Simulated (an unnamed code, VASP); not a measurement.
## Two plane-wave programs on P

```xyz
4
Lattice="3.2666 0.0000 0.0000 -1.6333 2.8290 0.0000 0.0000 0.0000 34.6790" Properties=species:S:1:pos:R:3 pbc="T T T"
P     1.6333    0.9430    8.3502
P     0.0000    1.8860    7.1118
P     0.0000    1.8860   12.8882
P     0.0000    0.0000   11.6498
```

Alike in both runs: functional PBE; dispersion D3(BJ); k mesh 6 × 6 × 1; occupations gaussian, width 0.1 eV; no spin polarisation.

The unnamed code relaxed the structure, and its values are those at the end. VASP's run is a single point on that final structure, the one shown.

|  | VASP | unnamed code |
| --- | --- | --- |
| version | VASP 6.6.1 | unnamed code |
| potentials or method | VASP PAW PBE potentials, release 64 (P) | scalar-relativistic, plane waves, PAW |
| plane-wave cutoff (eV) | 520 | 420 |
| valence electrons in the cell | 20 | 20 |

|  | VASP | unnamed code | unnamed code less VASP |
| --- | --- | --- | --- |
| gap on the k mesh at the Fermi level (eV) | 1.20 | 1.16 | -0.040 |
| least direct gap on the mesh (eV) | 1.79 | 1.74 | -0.042 |
| rms of the force components (eV/Å) | 0.054 | 0.002 | -0.0515 |

The unnamed code's warnings: slab cell height set, structure snapped to symmetry.

Run times:

|  | unnamed code | VASP |
| --- | --- | --- |
| wall time | 19 s | not given |
| run on | 1 thread | 1 core |
| processor | Arm Neoverse V1 | virtual AMD Turin |
| launch command | `dft run input.yaml --threads 1 --pin off --max-ram 2048MiB --backend cpu --events-out ev --progress --plain --runs-dir out` | `mpirun -np 1 vasp_std > vasp.out` |

Each time is that of a single run on a host shared with other jobs, which can slow it. The unnamed code's time covers its whole relaxation, of 6 steps. The unnamed code was a development build. These times show the scale of the cost.
